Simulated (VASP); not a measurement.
Wanted: the native input for a VASP 6.6.1 run.

```yaml
Task: relaxation of cell and atoms
Functional: PBE
Dispersion: D4
Potentials_or_basis: VASP PAW PBE potentials, release 64 (As, Se)
Cutoff: 600 eV
k_mesh: 8 × 8 × 8
Occupations: gaussian, width 0.1 eV
Spin: no spin polarisation
Dipole_correction: no
Further_INCAR_settings: ALGO = Normal; EDIFF = 1e-06; IBRION = 2; EDIFFG = -0.01; NSW = 80; ISIF = 3
```

The structure of As2Se lies in POSCAR:

```
As2Se
1.0
   -3.5294180000      3.5294180000      2.6535710000
    3.5294180000     -3.5294180000      2.6535710000
    3.5294180000      3.5294180000     -2.6535710000
As Se
4 2
Direct
    0.8750000000      0.1250000000      0.7500000000
    0.3750000000      0.1250000000      0.2500000000
    0.8750000000      0.6250000000      0.7500000000
    0.8750000000      0.1250000000      0.2500000000
    0.5000000000      0.5000000000      0.0000000000
    0.2500000000      0.7500000000      0.5000000000
```

The input as run:

INCAR

```
SYSTEM = As2Se
PREC = Accurate
ENCUT = 600
EDIFF = 1E-6
ISMEAR = 0
SIGMA = 0.1
LREAL = .FALSE.
LASPH = .TRUE.
NELM = 100
ALGO = Normal
ISIF = 3
LWAVE = .FALSE.
LCHARG = .FALSE.
GGA = PE
IVDW = 13
IBRION = 2
NSW = 80
EDIFFG = -0.01
```

KPOINTS

```
Automatic mesh
0
G
  8 8 8
  0 0 0
```

Potentials or basis: VASP PAW PBE potentials, release 64 (As, Se).

Command:

```console
$ cat potpaw_PBE.64/As/POTCAR potpaw_PBE.64/Se/POTCAR > POTCAR
$ mpirun -np 1 vasp_std > vasp.out
```

Results of the run:

```json
{
 "Relaxed volume": "21.12 Å³/atom",
 "Relaxed cell": "a = 5.570 Å, b = 5.570 Å, c = 5.570 Å, α = 102.84°, β = 102.84°, γ = 123.75°",
 "Space group after relaxing (to 0.1 Å)": "I4_1/amd (No. 141)",
 "Energy gained by relaxing": "9.0 meV/atom",
 "Ionic steps": "6",
 "Pressure after relaxing": "-0.1 GPa",
 "Band gap on the k mesh": "zero (bands 16 and 17 overlap by 0.40 eV)",
 "Dispersion energy per atom": "-0.455 eV"
}
```

Wall time 5.6 min on 1 thread of Intel(R) Xeon(R) 6975P-C (Granite Rapids), on a shared host, peak memory 0.45 GiB.
